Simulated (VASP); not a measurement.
Wanted: the native input for a VASP 6.6.1 run.

```
Task                   : single point
Functional             : PBEsol
Potentials or basis    : VASP PAW PBE potentials, release 64 (In_d, Sb)
Cutoff                 : 520 eV
k mesh                 : 12 × 12 × 12
Occupations            : fermi-dirac, width 0.1 eV
Spin                   : no spin polarisation
Dipole correction      : no
Further INCAR settings : ALGO = Normal; EDIFF = 1e-07; NBANDS = 16
```

The structure of InSb (rocksalt type) lies in POSCAR:

```
InSb
1.0
    0.0000000000      2.8016478721      2.8016478721
    2.8016478721      0.0000000000      2.8016478721
    2.8016478721      2.8016478721      0.0000000000
In Sb
1 1
Direct
    0.0000000000      0.0000000000      0.0000000000
    0.5000000000      0.5000000000      0.5000000000
```

The input as run:

INCAR

```
SYSTEM = InSb
PREC = Accurate
ENCUT = 520
EDIFF = 1E-7
ISMEAR = -1
SIGMA = 0.1
LREAL = .FALSE.
LASPH = .TRUE.
NELM = 80
ALGO = Normal
ISIF = 2
LWAVE = .FALSE.
LCHARG = .FALSE.
GGA = PS
NBANDS = 16
```

KPOINTS

```
regular mesh
0
G
  12 12 12
  0 0 0
```

Potentials or basis: VASP PAW PBE potentials, release 64 (In_d, Sb).

Command:

```console
$ cat potpaw_PBE.64/In_d/POTCAR potpaw_PBE.64/Sb/POTCAR > POTCAR
$ mpirun -np 1 vasp_std > vasp.out
```

It gave:

```yaml
Pressure: 22.0 GPa
Band_gap_on_the_k_mesh: zero (bands 9 and 10 overlap by 3.94 eV)
```

Caveat: the cell stands under pressure; the PAW data sets were made with another functional, which shifts forces and pressure a little; spin-orbit coupling is left out, which moves the levels of the heavy elements.

Run time: 87 s on 1 thread of Intel(R) Xeon(R) Platinum 8375C CPU @ 2.90GHz (Ice Lake), with other jobs on the host, peak memory 0.2 GiB.
